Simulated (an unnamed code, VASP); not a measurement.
Au in VASP and in the unnamed code

```
Au
1.0
     0.00000    2.02296    2.02296
     2.02296    0.00000    2.02296
     2.02296    2.02296    0.00000
Au
1
Direct
  0.00000 0.00000 0.00000
```

Alike in both runs: task single point; functional LDA; k mesh 13 × 13 × 13; no spin polarisation.

|  | VASP | unnamed code |
| --- | --- | --- |
| version | VASP 6.6.1 | unnamed code |
| potentials or method | VASP PAW LDA potentials, release 64 (Au), cutoff 520 eV | plane waves (420 eV) with PAW, scalar-relativistic |
| occupations | methfessel-paxton of order 1, width 0.01 eV | cold, width 0.01 eV |
| valence electrons in the cell | 11 | 19 |

```tsv
	VASP	unnamed code	unnamed code less VASP
pressure (GPa)	0.3	-0.2	-0.49
```

LDA's correlation is that of Perdew and Zunger in VASP and of Perdew and Wang (1992) in the unnamed code. VASP's potentials hold 11 valence electrons a cell and the unnamed code's 19, so a difference there can come from the potentials and not from the codes.

Neither program's run includes spin-orbit coupling.

Run times:

|  | VASP | unnamed code |
| --- | --- | --- |
| wall time | not given | 0.96 s |
| run on | 1 core | 2 threads |
| processor | Intel Xeon 8259CL | Arm Neoverse V1 |
| launch command | `mpirun -np 1 vasp_std > vasp.out` | `dft run input.yaml --threads 2 --pin off --max-ram 5120MiB --backend cpu --events-out ev --progress --plain --runs-dir out` |

Each run was timed once on a shared host, so it is rough. A run may also have computed things that aren't shown. The unnamed code was a development build.
